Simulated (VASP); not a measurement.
The system is Be.

```
Be
1.0
     2.29950    0.00000    0.00000
    -1.14975    1.99143    0.00000
     0.00000    0.00000    3.60090
Be
2
Direct
  0.33333 0.66667 0.25000
  0.66667 0.33333 0.75000
```

Base run:

* Program: VASP 6.6.1
* Functional: PBEsol
* Potentials or basis: VASP PAW PBE potentials, release 64 (Be)
* Cutoff: 600 eV
* k mesh: 16 × 16 × 9
* Occupations: fermi-dirac, width 0.05 eV
* Spin: no spin polarisation

Its results: band gap on the k mesh zero (bands 2 and 3 overlap by 1.60 eV); pressure -5.4 GPa.

Question: The run is repeated on the same cell with these changes: functional from PBEsol to LDA; potentials or basis from VASP PAW PBE potentials, release 64 (Be) to VASP PAW LDA potentials, release 64 (Be). What comes out?

Answer: Band gap on the k mesh zero (bands 2 and 3 overlap by 1.57 eV); pressure -9.6 GPa.

Caveats: the cell stands under tension; the PAW data sets were made with another functional, which shifts forces and pressure a little (at least some runs).

Wall-clock times with 2 atoms in the input: PBEsol single point, 18 s on one MPI rank of Intel Xeon (Emerald Rapids); LDA single point, 22 s on one MPI rank of Intel Xeon 8481C. Launch command: `mpirun -np 1 vasp_std > vasp.out`. Each time covers all that its run computed. The hosts were shared with other jobs.
